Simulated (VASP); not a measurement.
Crystal: CsNa4Mg3.

```
CELL_PARAMETERS angstrom
3.88530 0.00000 0.00000
0.00000 3.91448 0.00000
0.00000 0.00000 10.58728
ATOMIC_POSITIONS crystal
Cs 0.50000 0.50000 0.50000
Na 0.00000 0.50000 0.10770
Na 0.00000 0.50000 0.89230
Na 0.50000 0.50000 0.22140
Na 0.50000 0.50000 0.77860
Mg 0.50000 0.00000 0.00000
Mg 0.00000 0.00000 0.29923
Mg 0.00000 0.00000 0.70077
```

The cell was generated, and may not be a known phase.

| Property | Result |
| --- | --- |
| Program | VASP 6.6.1 |
| Task | relaxation of cell and atoms |
| Functional | PBE |
| Potentials or basis | VASP PAW PBE potentials, release 64 (Cs_sv, Na_pv, Mg) |
| Cutoff | 600 eV |
| k mesh | 4 × 4 × 2 |
| Occupations | gaussian, width 0.2 eV |
| Spin | no spin polarisation |

At the start: pressure 20.2 GPa; volume 20.13 Å³/atom.

Task: How do energy, volume and symmetry change on relaxing?

Result: Over 13 steps the energy falls by 839.5 meV/atom and the volume is 37.08 Å³/atom (+84.2 %); space group Pmmm (No. 47, to 0.1 Å) before and after.

Step by step:
```
step  energy change (eV)  largest force (eV/Å)  pressure (GPa)  volume (Å³)
   1              0.0000                0.6800           20.25       161.02
   2             -4.6829                0.3078            4.77       227.80
   3             -5.5055                0.1865            1.47       269.46
   4             -5.4986                0.1370           -1.04       367.29
   5             -5.6846                0.1319           -0.43       323.23
   6             -5.6963                0.1292           -0.14       311.31
   7             -5.8692                0.0965           -0.23       311.27
   8             -6.4085                0.0408           -0.36       308.89
   9             -6.4470                0.1462            0.29       293.09
  10             -6.6771                0.0894           -0.26       303.75
  11             -6.6951                0.0984           -0.19       301.79
  12             -6.6940                0.0956           -0.20       302.20
  13             -6.7160                0.0740           -0.05       296.67
```

Final structure:
```
CELL_PARAMETERS angstrom
5.30680 0.00000 0.00000
0.00000 3.71584 0.00000
0.00000 0.00000 15.04491
ATOMIC_POSITIONS crystal
Cs 0.50000 0.50000 0.50000
Na 0.00000 0.50000 0.10521
Na 0.00000 0.50000 0.89479
Na 0.50000 0.50000 0.23051
Na 0.50000 0.50000 0.76949
Mg 0.50000 0.00000 0.00000
Mg 0.00000 0.00000 0.30090
Mg 0.00000 0.00000 0.69910
```

Caveat: the k points lie up to 0.42 Å⁻¹ apart in the final cell, too coarse for converged energies and pressures of a metal; the volume moved by over 15 % at a fixed basis, so the end points are rough; the relaxation stopped at a loose force limit of 0.08 eV/Å, so its end isn't a converged minimum.

Cost: the PBE cell relaxation behind this (8 atoms in its input) took 14 min on one MPI rank of Intel Xeon Platinum 8488C (Sapphire Rapids). The command was `mpirun -np 1 vasp_std > vasp.out`. The host was shared, so the time is rough.
